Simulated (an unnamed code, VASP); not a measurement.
## One calculation of KF, two programs

File POSCAR:

```
KF
1.0
    0.0000000000      2.6589605677      2.6589605677
    2.6589605677      0.0000000000      2.6589605677
    2.6589605677      2.6589605677      0.0000000000
K F
1 1
Direct
    0.0000000000      0.0000000000      0.0000000000
    0.5000000000      0.5000000000      0.5000000000
```

The input INCAR.step1:

```
SYSTEM = KF
ALGO = Normal
EDIFF = 1E-5
ENCUT = 520
GGA = PE
ISIF = 2
ISMEAR = 0
LASPH = .TRUE.
LREAL = .FALSE.
LWAVE = .TRUE.
NBANDS = 15
NELM = 60
PREC = Accurate
SIGMA = 0.01
```

The input INCAR.step2:

```
SYSTEM = KF
AEXX = 0.25
ALGO = Normal
EDIFF = 1E-7
ENCUT = 520
GGA = PE
ISIF = 2
ISMEAR = 0
ISTART = 1
LASPH = .TRUE.
LCHARG = .TRUE.
LELF = .TRUE.
LHFCALC = .TRUE.
LREAL = .FALSE.
LVHAR = .TRUE.
LWAVE = .FALSE.
NBANDS = 15
NELM = 60
PREC = Accurate
PRECFOCK = Normal
SIGMA = 0.01
```

Contents of KPOINTS:

```
k-points
0
G
  6 6 6
  0 0 0
```

Input for the unnamed code:

```yaml
crystal:
  lattice:
    - [0.0, 2.6589605677, 2.6589605677]
    - [2.6589605677, 0.0, 2.6589605677]
    - [2.6589605677, 2.6589605677, 0.0]
  atoms:
    - { symbol: K, position: [0.0, 0.0, 0.0] }
    - { symbol: F, position: [0.5, 0.5, 0.5] }
kpoints:
  mp_grid: { grid: [6, 6, 6] }
  band_path:
    path:
      - [0.0, 0.0, 0.0]
      - [0.5, 0.0, 0.5]
      - [0.625, 0.25, 0.625]
      - [0.375, 0.375, 0.75]
      - [0.5, 0.5, 0.5]
      - [0.5, 0.25, 0.75]
    npoints: 1
hamiltonian:
  xc: pbe0
scf:
  occupations: { method: fixed }
  n_extra_bands: 4
output:
  forces: true
  stress: true
  eigenvalues: true
```

Alike in both runs: task single point; functional PBE0; k mesh 6 × 6 × 6; no spin polarisation.

|  | VASP | unnamed code |
| --- | --- | --- |
| version | VASP 6.6.1 | unnamed code |
| potentials or method | VASP PAW PBE potentials, release 64 (K_sv, F) | plane waves, PAW |
| plane-wave cutoff (eV) | 520 | 420 |
| occupations | gaussian, width 0.01 eV | fixed |
| valence electrons in the cell | 16 | 16 |

The unnamed code gave:

```
gap on the k mesh at the Fermi level (eV) : 9.04
pressure (GPa)                            : 0.9
```

Problem. Which values does VASP return?

Solution. gap on the k mesh at the Fermi level (eV): 9.02; pressure (GPa): 1.0.

The unnamed code's warnings: stress exchange threshold loose, stress scf threshold loose.

Run times:

- unnamed code: 17 s of wall time on 2 threads of an Arm Neoverse V2, started by `dft run input.yaml --threads 2 --pin off --max-ram 2211MiB --backend cpu --events-out ev --progress --plain --runs-dir out`.

Each time is that of a single run on a shared host, so it is rough. A run may also have computed things that aren't shown. The unnamed code was a development build. These times show the scale of the cost.
